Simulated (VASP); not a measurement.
EuS3:

```xyz
4
Lattice="4.3694 0.0000 0.0000 0.0000 4.3694 0.0000 0.0000 0.0000 4.3928" Properties=species:S:1:pos:R:3 pbc="T T T"
Eu    0.0000    0.0000    0.0000
S     0.0000    2.1847    2.1964
S     2.1847    0.0000    2.1964
S     2.1847    2.1847    0.0000
```

| Item | Value |
| --- | --- |
| Program | VASP 6.6.1 |
| Task | relaxation of cell and atoms |
| Functional | PBE |
| Potentials or basis | VASP PAW PBE potentials, release 64 (Eu, S) |
| Cutoff | 600 eV |
| k mesh | 4 × 4 × 4 |
| Occupations | gaussian, width 0.1 eV |
| Spin | collinear spin, ferromagnetic start |
| Starting moments | [7.0, 0.0, 0.0, 0.0] μB |

At the start: pressure -4.2 GPa; volume 20.97 Å³/atom.

Problem. Where does the relaxation end?

Solution. Over 3 steps the energy falls by 21.5 meV/atom and the volume is 19.46 Å³/atom (-7.2 %); space group Pm-3m (No. 221, to 0.05 Å); moment 6.28 μB per cell.

Step by step:
| step | energy change (eV) | largest force (eV/Å) | pressure (GPa) | volume (Å³) |
| --- | --- | --- | --- | --- |
| 1 | 0.0000 | 0.0000 | -4.15 | 83.87 |
| 2 | -0.0856 | 0.0000 | 0.37 | 77.44 |
| 3 | -0.0861 | 0.0000 | 0.07 | 77.83 |

Final structure:
```
CELL_PARAMETERS angstrom
4.26098 0.00000 0.00000
0.00000 4.26098 0.00000
0.00000 0.00000 4.28696
ATOMIC_POSITIONS crystal
Eu 0.00000 0.00000 0.00000
S 0.00000 0.50000 0.50000
S 0.50000 0.00000 0.50000
S 0.50000 0.50000 0.00000
```

Caveat: a cell with one magnetic atom can't hold antiferromagnetic order, which such compounds often take; without U or exact exchange the f levels are misplaced, which can close gaps and shift moments and volumes.

Timing: the PBE cell relaxation behind this (4 atoms in its input) needed 4.7 min of wall time on one MPI rank of Intel Xeon 6975P-C (Granite Rapids). The command was `mpirun -np 1 vasp_std > vasp.out`. The host was shared with other jobs, which can slow a run.
